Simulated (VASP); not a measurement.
# Al3SiSe4 (P1) in VASP: relaxation of cell and atoms with PBE

Aim: the relaxation of cell and atoms of Al3SiSe4 with PBE.

All numbers are computed with VASP 6.6.1; they aren't measurements. Logs are shortened: lines on timing, memory, paths and dates and some standing lists are left out, and cuts for length are marked.

**1. The cell of the first run**

The typed cell holds 8 atoms: a = 5.605 Å, b = 5.480 Å, c = 6.831 Å, α = 114.06°, β = 114.67°, γ = 89.59°.

**2. Relaxation of cell and atoms, PBE**

File INCAR:

```
SYSTEM = Al3SiSe4
ALGO = Normal ; EDIFF = 1E-7
EDIFFG = -0.025 ; ENCUT = 600
GGA = PE ; IBRION = 2
ISIF = 3 ; ISMEAR = 0
LASPH = .TRUE. ; LCHARG = .FALSE.
LREAL = .FALSE. ; LWAVE = .FALSE.
NELM = 80 ; NSW = 80
PREC = Accurate ; SIGMA = 0.2
```

File KPOINTS:

```
k-points
0
G
  4 4 4
  0 0 0
```

File POSCAR:

```
Al3SiSe4
1.0
    5.6045191155      0.0200314888     -0.0149282347
    0.0200314888      5.4803316806     -0.0121533742
   -2.8271598279     -2.7622993746      5.5718403669
Al Si Se
3 1 4
Direct
    0.2674420483      0.7579794409      0.5182736259
   -0.0090959717     -0.0033572743      0.9886260148
    0.7544526419      0.2506175424      0.5101544584
    0.5057936003      0.4930978440      0.0090895401
    0.0015635965      0.5017910832     -0.0056551149
    0.7495840735      0.7563360588      0.5060893540
    0.4940461524      0.0074313243     -0.0015981259
    0.2362138588      0.2361039806      0.4750202477
```

Potentials or basis: VASP PAW PBE potentials, release 64 (Al, Si, Se).

On the command line:

```console
$ cat potpaw_PBE.64/Al/POTCAR potpaw_PBE.64/Si/POTCAR potpaw_PBE.64/Se/POTCAR > POTCAR
$ mpirun -np 1 vasp_std > vasp.out
```

OUTCAR:

```text
SYSTEM = Al3SiSe4
   EDIFF = 1E-7
   EDIFFG = -0.025
   ENCUT = 600
   GGA = PE
   IBRION = 2
   ISIF = 3
   ISMEAR = 0
   LASPH = .TRUE.
   LREAL = .FALSE.
   NELM = 80
   NSW = 80
   PREC = Accurate

 ion  position               nearest neighbor table
   1  0.267  0.758  0.518-   7 2.67   6 2.74   8 2.75   8 2.75   6 2.87   5 2.91
   2  0.991  0.997  0.989-   6 2.68   8 2.70   5 2.73   5 2.75   7 2.79   7 2.81
   3  0.754  0.251  0.510-   5 2.69   6 2.70   6 2.78   8 2.81   8 2.81   7 2.85
   4  0.506  0.493  0.009-   7 2.63   6 2.76   5 2.79   5 2.82   7 2.85   8 2.97
   5  0.002  0.502  0.994-   3 2.69   2 2.73   2 2.75   4 2.79   4 2.82   1 2.91
   6  0.750  0.756  0.506-   2 2.68   3 2.70   1 2.74   4 2.76   3 2.78   1 2.87
   7  0.494  0.007  0.998-   4 2.63   1 2.67   2 2.79   2 2.81   3 2.85   4 2.85
   8  0.236  0.236  0.475-   2 2.70   1 2.75   1 2.75   3 2.81   3 2.81   4 2.97

  LATTYP: Found a triclinic cell.
 ALAT       =    15.0393370828
 B/A-ratio  =     0.3644031472
 C/A-ratio  =     1.0468940064
 COS(alpha) =     0.0020389716
 COS(beta)  =     0.3933527760
 COS(gamma) =     0.9107270425

  Lattice vectors:

 A1 = (  -2.8374537540, -13.6987271560,  -5.5204520096)
 A2 = (  -0.0200314888,  -5.4803316806,   0.0121533742)
 A3 = ( -11.1792691795,  -0.0158273978, -11.0867426555)

Analysis of symmetry for initial positions (statically):
=====================================================================
 Subroutine PRICEL returns:
 Original cell was already a primitive cell.

 Routine SETGRP: Setting up the symmetry group for a
 triclinic supercell.

 Subroutine GETGRP returns: Found  1 space group operations
 (whereof  1 operations were pure point group operations)
 out of a pool of  2 trial point group operations.

The static configuration has the point symmetry C_1 .

Analysis of symmetry for dynamics (positions and initial velocities):
=====================================================================
 Subroutine PRICEL returns:
 Original cell was already a primitive cell.

 Routine SETGRP: Setting up the symmetry group for a
 triclinic supercell.

 Subroutine GETGRP returns: Found  1 space group operations
 (whereof  1 operations were pure point group operations)
 out of a pool of  2 trial point group operations.

The dynamic configuration has the point symmetry C_1 .

 Subroutine INISYM returns: Found  1 space group operations
 (whereof  1 operations are pure point group operations),
 and found     1 'primitive' translations

----------------------------------------------------------------------------------------

                                     Primitive cell

  volume of cell :     170.7168

  direct lattice vectors                    reciprocal lattice vectors
     5.604519115  0.020031489 -0.014928235     0.178669936 -0.000452520  0.090433041
     0.020031489  5.480331681 -0.012153374    -0.000412238  0.182672584  0.090352714
    -2.827159828 -2.762299375  5.571840367     0.000477798  0.000397236  0.179913284

  length of vectors
     5.604574795  5.480381765  6.831437301     0.200253054  0.203796604  0.179914357

  position of ions in fractional coordinates (direct lattice)
     0.267442048  0.757979441  0.518273626
     0.990904028  0.996642726  0.988626015
     0.754452642  0.250617542  0.510154458
     0.505793600  0.493097844  0.009089540
     0.001563596  0.501791083  0.994344885
     0.749584074  0.756336059  0.506089354
     0.494046152  0.007431324  0.998401874
     0.236213859  0.236103981  0.475020248

  ion indices of the primitive-cell ions
   primitive index   ion index
                 1           1
                 2           2
                 3           3
                 4           4
                 5           5
                 6           6
                 7           7
                 8           8

----------------------------------------------------------------------------------------

 KPOINTS: k-points

Automatic generation of k-mesh.
 Grid dimensions read from file:
 generate k-points for:    4    4    4

 Generating k-lattice:

  Cartesian coordinates                     Fractional coordinates (reciprocal lattice)
     0.044667484 -0.000113130  0.022608260     0.250000000 -0.000000000  0.000000000
    -0.000103060  0.045668146  0.022588179     0.000000000  0.250000000  0.000000000
     0.000119450  0.000099309  0.044978321     0.000000000  0.000000000  0.250000000

  Length of vectors
     0.050063264  0.050949151  0.044978589

  Shift w.r.t. Gamma in fractional coordinates (k-lattice)
     0.000000000  0.000000000  0.000000000

 Subroutine IBZKPT returns following result:
 ===========================================

 Found     36 irreducible k-points:

 Following reciprocal coordinates:
            Coordinates               Weight
  0.000000  0.000000  0.000000      1.000000
  0.250000  0.000000 -0.000000      2.000000
  0.500000  0.000000 -0.000000      1.000000
 -0.000000  0.250000  0.000000      2.000000
  0.250000  0.250000  0.000000      2.000000
  0.500000  0.250000 -0.000000      2.000000
[... 16 lines left out ...]
 -0.000000 -0.250000  0.250000      2.000000
  0.250000 -0.250000  0.250000      2.000000
 [... further k-points ...]
   k-points           NKPTS =     36   k-points in BZ     NKDIM =     36   number of bands    NBANDS=     23
   number of dos      NEDOS =    301   number of ions     NIONS =      8
   total plane-waves  NPLWV = 129024
   dimension x,y,z NGX =    48 NGY =   48 NGZ =   56
   dimension x,y,z NGXF=    96 NGYF=   96 NGZF=  112
   ions per type =               3   1   4
   NGX,Y,Z   is equivalent  to a cutoff of  14.24, 14.56, 13.63 a.u.
   NGXF,Y,Z  is equivalent  to a cutoff of  28.48, 29.12, 27.26 a.u.
 SYSTEM =  Al3SiSe4
   PREC   = accura    normal or accurate (medium, high low for compatibility)
   ISTART =      0    job   : 0-new  1-cont  2-samecut
   ICHARG =      2    charge: 1-file 2-atom 10-const
   ISPIN  =      1    spin polarized calculation?
   LNONCOLLINEAR =      F non collinear calculations
   LSORBIT =      F    spin-orbit coupling
   LASPH  =      T    aspherical Exc in radial PAW
   ENCUT  =  600.0 eV  44.10 Ry    6.64 a.u.  11.19 10.95 13.64*2*pi/ulx,y,z
   NELM   =     80;   NELMIN=  2; NELMDL= -5     # of ELM steps
   EDIFF  = 0.1E-06   stopping-criterion for ELM
   LREAL  =      F    real-space projection
   EDIFFG = -.3E-01   stopping-criterion for IOM
   NSW    =     80    number of steps for IOM
   IBRION =      2    ionic relax: 0-MD 1-quasi-New 2-CG
   NFREE  =      1    steps in history (QN), initial steepest desc. (CG)
   ISIF   =      3    stress and relaxation
   ISYM   =      2    0-nonsym 1-usesym 2-fastsym
   POTIM  = 0.5000    time-step for ionic-motion
   TEBEG  =    0.0;   TEEND  =   0.0 temperature during run
   PSTRESS=    0.0 pullay stress
   NELECT =      37.0000    total number of electrons
   NUPDOWN=      -1.0000    fix difference up-down
   EMIN   =  10.00;   EMAX   =-10.00  energy-range for DOS
   EFERMI =   0.00;   METHOD = LEGACY
   ISMEAR =     0;   SIGMA  =   0.20  broadening in eV -4-tet -1-fermi 0-gaus
   EFERMI_NEDOS =   21; number of points for ismear=-14 and -15
   IALGO  =     38    algorithm
   IMIX   =      4    mixing-type and parameters
     AMIX     =   0.40;   BMIX     =  1.00
     AMIX_MAG =   1.60;   BMIX_MAG =  1.00
  volume/ion in A,a.u.               =      21.34       144.01
  Fermi-wavevector in a.u.,A,eV,Ry     =   0.983369  1.858299 13.157040  0.967015
  Thomas-Fermi vector in A             =   2.114522
   LORBIT       =      0    0 simple, 1 ext, 2 COOP (PROOUT), +10 PAW based schemes
   GGA     = PE    functional components
   LHFCALC =     F    Hartree Fock is set to
   AEXX    =    0.0000 exact exchange contribution
   IVDW    =     0    specifies the selected vdW correction
   LEPSILON=     F    determine dielectric tensor
   LRPA    =     F    only Hartree local field effects (RPA)
 conjugate gradient relaxation of ions
 non-spin polarized calculation
 Gauss-broadening in eV      SIGMA  =   0.20
  energy-cutoff  :      600.00
  volume of cell :      170.72
 maximum number of plane-waves:      5724
 NGX is ok and might be reduce to    48

--------------------------------------- Ionic step        1  -------------------------------------------

 number of electron      37.0000000 magnetization

 Free energy of the ion-electron system (eV)
  ---------------------------------------------------
  ext. energy  EPLUGINS =         0.00000000
  ---------------------------------------------------
  free energy    TOTEN  =       -32.85768724 eV

  energy without entropy =      -32.76525541  energy(sigma->0) =      -32.81147132

------------------------ aborting loop because EDIFF is reached ----------------------------------------

  FORCE on cell =-STRESS in cart. coord.  units (eV):
  Direction    XX          YY          ZZ          XY          YZ          ZX
  --------------------------------------------------------------------------------------
  -------------------------------------------------------------------------------------
  Total       -2.5016543     -1.3245298     -2.2915770     -0.1112562     -0.0116717      0.1068215
  in kB      -23.4780262    -12.4307121    -21.5064507     -1.0441395     -0.1095390      1.0025201
  external PRESSURE =     -19.1383963 kB  Pullay stress =       0.0000000 kB
[... 107 lines left out ...]
  FREE ENERGIE OF THE ION-ELECTRON SYSTEM (eV)
  ---------------------------------------------------
  free  energy   TOTEN  =       -32.9163463017 eV

  energy  without entropy=      -32.8223379892  energy(sigma->0) =      -32.86934215

[... ionic steps 4 to 12 ...]

--------------------------------------- Ionic step       13  -------------------------------------------

 number of electron      36.9999999 magnetization

------------------------ aborting loop because EDIFF is reached ----------------------------------------

  FORCE on cell =-STRESS in cart. coord.  units (eV):
  Direction    XX          YY          ZZ          XY          YZ          ZX
  --------------------------------------------------------------------------------------
  -------------------------------------------------------------------------------------
  Total       -0.1433819     -0.2241893     -0.1567019      0.0105958     -0.0199121      0.0069839
  in kB       -1.3979866     -2.1858658     -1.5278570      0.1033096     -0.1941448      0.0680933
  external PRESSURE =      -1.7039031 kB  Pullay stress =       0.0000000 kB
[... 69 lines left out ...]
  energy  without entropy=      -32.9026995058  energy(sigma->0) =      -32.93938198

--------------------------------------- Ionic step       15  -------------------------------------------

 number of electron      36.9999999 magnetization

 Free energy of the ion-electron system (eV)
  ---------------------------------------------------
  ext. energy  EPLUGINS =         0.00000000
  ---------------------------------------------------
  free energy    TOTEN  =       -32.97698755 eV

  energy without entropy =      -32.90305762  energy(sigma->0) =      -32.94002259

 E-fermi :   6.4302     XC(G=0):  -9.8406

 val. band max:        6.4124665575   @ k =  -0.0000  -0.2500   0.2500
 cond. band min:       6.4699375714   @ k =   0.2500   0.2500   0.2500
 fundamental gap:      0.0574710139
 Fermi energy:         6.4301935706

 k-point     1 :       0.0000    0.0000    0.0000
  band No.  band energies     occupation
      1      -9.0118      2.00000
      2      -7.3588      2.00000
      3      -7.3295      2.00000
      4      -7.2330      2.00000
      5      -0.9310      2.00000
      6      -0.5322      2.00000
[... 613 lines left out ...]
     22       8.9927      0.00000
     23       9.4521      0.00000

 [... further k-points ...]

------------------------ aborting loop because EDIFF is reached ----------------------------------------

  FORCE on cell =-STRESS in cart. coord.  units (eV):
  Direction    XX          YY          ZZ          XY          YZ          ZX
  --------------------------------------------------------------------------------------
  -------------------------------------------------------------------------------------
  Total       -0.1282383      0.0776856     -0.0456106      0.0068188     -0.0125952      0.0090704
  in kB       -1.2537221      0.7594938     -0.4459122      0.0666642     -0.1231372      0.0886769
  external PRESSURE =      -0.3133802 kB  Pullay stress =       0.0000000 kB
[... 23 lines left out ...]
  FREE ENERGIE OF THE ION-ELECTRON SYSTEM (eV)
  ---------------------------------------------------
  free  energy   TOTEN  =       -32.9769875549 eV

  energy  without entropy=      -32.9030576199  energy(sigma->0) =      -32.94002259

 reached required accuracy - stopping structural energy minimisation
```

Wall time 29 min (1 thread of Intel Xeon 6975P-C (Granite Rapids), shared host); peak memory 0.45 GiB.

Results:

* Free energy: -32.9770 eV
* Relaxed volume: 20.49 Å³/atom
* Relaxed cell: a = 5.489 Å, b = 5.477 Å, c = 6.689 Å, α = 114.14°, β = 114.23°, γ = 90.04°
* Space group after relaxing (to 0.1 Å): Imm2 (No. 44)
* Energy gained by relaxing: 14.9 meV/atom
* Ionic steps: 15
* Pressure after relaxing: 0.0 GPa
* Largest force after relaxing: 0.023 eV/Å
* Band gap on the k mesh: zero (an odd number of electrons rules out a gap without spin polarisation)

Forces on the atoms (eV/Å):
```
Al   0.001  0.003  0.003
Al   0.003  0.000 -0.018
Al   0.001  0.011 -0.001
Si   0.004  0.021 -0.004
Se   0.007  0.005 -0.003
Se  -0.004 -0.021  0.008
Se   0.000 -0.014  0.017
Se  -0.011 -0.006 -0.003
```

Stress tensor (GPa, compression positive):
```
-0.13  0.01  0.01
 0.01  0.08 -0.01
 0.01 -0.01 -0.04
```

Step by step:
| step | energy change (eV) | largest force (eV/Å) | pressure (GPa) | volume (Å³) |
| --- | --- | --- | --- | --- |
| 1 | 0.0000 | 0.3178 | -1.91 | 170.72 |
| 2 | -0.0572 | 0.3163 | 0.09 | 164.49 |
| 3 | -0.0587 | 0.3156 | 0.49 | 163.38 |
| 4 | -0.0786 | 0.2779 | 0.38 | 163.50 |
| 5 | -0.1021 | 0.1120 | 0.19 | 163.83 |
| 6 | -0.1024 | 0.1346 | 0.20 | 163.79 |
| 7 | -0.1110 | 0.0793 | -0.21 | 164.80 |
| 8 | -0.1116 | 0.0604 | -0.34 | 165.14 |
| 9 | -0.1141 | 0.0541 | 0.12 | 163.77 |
| 10 | -0.1141 | 0.0537 | 0.10 | 163.85 |
| 11 | -0.1160 | 0.0467 | 0.10 | 163.74 |
| 12 | -0.1173 | 0.0465 | 0.13 | 163.57 |
| 13 | -0.1184 | 0.0349 | -0.17 | 164.32 |
| 14 | -0.1184 | 0.0351 | -0.17 | 164.32 |
| 15 | -0.1193 | 0.0225 | -0.03 | 163.88 |

Final structure:
```
CELL_PARAMETERS angstrom
5.48862 -0.00154 -0.00152
-0.00186 5.47741 0.00079
-2.74482 -2.73744 5.45152
ATOMIC_POSITIONS crystal
Al 0.24987 0.74935 0.49955
Al 0.00092 0.00099 0.00275
Al 0.75027 0.24888 0.49989
Si 0.50052 0.49638 0.00205
Se 0.99966 0.49887 0.00003
Se 0.74783 0.74935 0.49491
Se 0.49919 0.00358 0.99865
Se 0.25174 0.25260 0.50217
```

Levels at points of the mesh, in eV from the Fermi level:
```
           k point  band 14  band 15  band 16  band 17  band 18  band 19  band 20  band 21  band 22  band 23
(0.00, 0.00, 0.00)    -4.19    -2.61    -2.54    -2.51    -2.33    -0.26     0.28     1.63     1.67     2.71
(0.50, 0.00, 0.00)    -4.10    -3.23    -3.12    -1.17    -0.30     0.17     0.18     1.26     2.36     2.48
(0.00, 0.50, 0.00)    -4.09    -3.24    -3.10    -1.16    -0.28     0.16     0.22     1.27     2.36     2.50
(0.50, 0.50, 0.00)    -2.83    -2.83    -2.78    -0.39    -0.12     0.11     0.45     1.34     1.41     1.54
(0.00, 0.00, 0.50)    -3.73    -3.70    -3.67    -3.64    -3.46    -1.08    -0.79     1.68     1.68     2.75
(0.50, 0.00, 0.50)    -4.10    -3.23    -3.11    -1.17    -0.30     0.17     0.18     1.26     2.35     2.49
(0.00, 0.50, 0.50)    -4.09    -3.23    -3.12    -1.16    -0.28     0.17     0.21     1.27     2.37     2.49
(0.50, 0.50, 0.50)    -2.83    -2.83    -2.77    -0.40    -0.12     0.11     0.45     1.34     1.42     1.53
```

Caveat: an odd number of electrons without spin polarisation forces a metal; a magnetic or distorted state may lie lower.

The gap in the log of VASP goes by the Fermi energy; the results here count the filled bands.